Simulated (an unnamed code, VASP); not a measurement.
## One calculation of SnH2, two programs

The input INCAR:

```
SYSTEM = SnH2
ALGO = Normal
EDIFF = 1E-6
EDIFFG = -0.05
ENCUT = 600
GGA = PS
IBRION = 2
ISIF = 3
ISMEAR = 0
LASPH = .True.
LCHARG = .False.
LREAL = .False.
LWAVE = .False.
NELM = 100
NSW = 80
PREC = Accurate
SIGMA = 0.1
```

The input KPOINTS:

```
k-points
0
Gamma
  8 8 8
  0 0 0
```

Contents of POSCAR:

```
SnH2
1.0
   -1.5703093686      1.5703093686      1.9208829343
    1.5703093686     -1.5703093686      1.9208829343
    1.5703093686      1.5703093686     -1.9208829343
Sn H
1 2
Direct
    0.0000000000      0.0000000000      0.0000000000
    0.7500000000      0.2500000000      0.5000000000
    0.2500000000      0.7500000000      0.5000000000
```

Input for the unnamed code:

```yaml
crystal:
  lattice:
    - [-1.5703093686, 1.5703093686, 1.9208829343]
    - [1.5703093686, -1.5703093686, 1.9208829343]
    - [1.5703093686, 1.5703093686, -1.9208829343]
  atoms:
    - { symbol: Sn, position: [0.0, 0.0, 0.0] }
    - { symbol: H, position: [0.75, 0.25, 0.5] }
    - { symbol: H, position: [0.25, 0.75, 0.5] }
basis:
  ecutwfc: 420
kpoints:
  mp_grid: { grid: [8, 8, 8] }
hamiltonian:
  xc: pbesol
scf:
  occupations: { method: gaussian, width: 0.1 }
output:
  forces: true
  stress: true
  eigenvalues: true
relax:
  adjacent_minimum: "off"
  f_tol: 0.05
  max_steps: 60
  cell: { stress_tol: 0.5 }
```

Alike in both runs: task relaxation of cell and atoms; functional PBEsol; k mesh 8 × 8 × 8; occupations gaussian, width 0.1 eV; no spin polarisation.

|  | VASP | unnamed code |
| --- | --- | --- |
| version | VASP 6.6.1 | unnamed code |
| potentials or method | VASP PAW PBE potentials, release 64 (Sn_d, H), cutoff 600 eV | scalar-relativistic, plane waves, PAW |
| valence electrons in the cell | 16 | 16 |

VASP gave:

* gap on the k mesh at the Fermi level, each at its own relaxed structure (eV): none
* relaxed volume (Å³/atom): 11.86
* relaxed cell length with the largest relative difference (Å): 3.629

Problem. Estimate the unnamed code's values.

Solution. gap on the k mesh at the Fermi level, each at its own relaxed structure (eV): none; relaxed volume (Å³/atom): 12.00; relaxed cell length with the largest relative difference (Å): 3.640.

VASP's potentials were made for PBE, not for PBEsol. A gap of «none» marks a metal or a gap that the smearing closes.

Noted on VASP's run: the volume moved by over 15 %.

Run times:

|  | unnamed code | VASP |
| --- | --- | --- |
| wall time | 17 s | not given |
| run on | 1 thread | 1 core |
| processor | Arm Neoverse V1 | AMD EPYC 9R45 (Zen 5) |
| launch command | `dft run input.yaml --threads 1 --pin off --max-ram 2560MiB --backend cpu --events-out ev --progress --plain --runs-dir out` | `mpirun -np 1 vasp_std > vasp.out` |

Each time is that of a single run on a shared host, so it is rough. The unnamed code's time covers its whole relaxation, of 11 steps. The unnamed code was a development build.
